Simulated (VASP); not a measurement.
Here is a VASP 6.6.1 calculation.

The input INCAR:

```
PREC = Accurate
ENCUT = 520
EDIFF = 1E-8
ISMEAR = 0
SIGMA = 0.01
LREAL = False
LASPH = True
NELM = 80
ALGO = Normal
ISIF = 2
LWAVE = False
LCHARG = False
NBANDS = 35
IBRION = 8
NSW = 1
LEPSILON = True
KPAR = 4
```

File KPOINTS:

```
Automatic mesh
0
Gamma
  6 6 6
```

Contents of POSCAR:

```
Al2O3
1.0
    2.3643538321      1.3650603214      4.2965513472
   -2.3643538321      1.3650603214      4.2965513472
    0.0000000000     -2.7301206429      4.2965513472
Al O
4 6
Direct
    0.3519823809      0.3519823809      0.3519823809
    0.1480176191      0.1480176191      0.1480176191
    0.6480176191      0.6480176191      0.6480176191
    0.8519823809      0.8519823809      0.8519823809
    0.5558334230      0.9441665770      0.2500000000
    0.2500000000      0.5558334230      0.9441665770
    0.9441665770      0.2500000000      0.5558334230
    0.4441665770      0.0558334230      0.7500000000
    0.7500000000      0.4441665770      0.0558334230
    0.0558334230      0.7500000000      0.4441665770
```

Potentials or basis: VASP PAW LDA potentials, release 64 (Al, O).

Launch:

```bash
$ cat potpaw_LDA.64/Al/POTCAR potpaw_LDA.64/O/POTCAR > POTCAR
$ mpirun -np 4 vasp_std > vasp.out
```

Q: Estimate the electronic dielectric tensor (diagonal).

A: 3.23, 3.23, 3.19.

Q: What does it give for the Born charges (mean of the diagonal)?

A: Al +2.93; O -1.95 e.

Q: What does it give for the highest phonon frequency at Γ, LO-TO splitting left out?

A: 759 cm⁻¹.

Born effective charge tensors (e):
atom 1, Al
```
 2.94 -0.03  0.00
 0.03  2.94  0.00
 0.00  0.00  2.91
```
atom 2, Al
```
 2.94  0.03  0.00
-0.03  2.94  0.00
 0.00  0.00  2.91
```
atom 3, Al
```
 2.94 -0.03  0.00
 0.03  2.94  0.00
 0.00  0.00  2.91
```
atom 4, Al
```
 2.94  0.03  0.00
-0.03  2.94  0.00
 0.00  0.00  2.91
```
atom 5, O
```
-2.06  0.00  0.00
 0.00 -1.86  0.25
 0.00  0.34 -1.94
```
atom 6, O
```
-1.91  0.08 -0.21
 0.08 -2.01 -0.12
-0.29 -0.17 -1.94
```
atom 7, O
```
-1.91 -0.08  0.21
-0.08 -2.01 -0.12
 0.29 -0.17 -1.94
```
atom 8, O
```
-2.06  0.00  0.00
 0.00 -1.86  0.25
 0.00  0.34 -1.94
```
atom 9, O
```
-1.91  0.08 -0.21
 0.08 -2.01 -0.12
-0.29 -0.17 -1.94
```
atom 10, O
```
-1.91 -0.08  0.21
-0.08 -2.01 -0.12
 0.29 -0.17 -1.94
```

Time and hardware: the LDA phonon run behind this took 8.5 min of wall time on 4 MPI ranks of AMD EPYC 9R45 (Zen 5). The host was shared with other jobs.
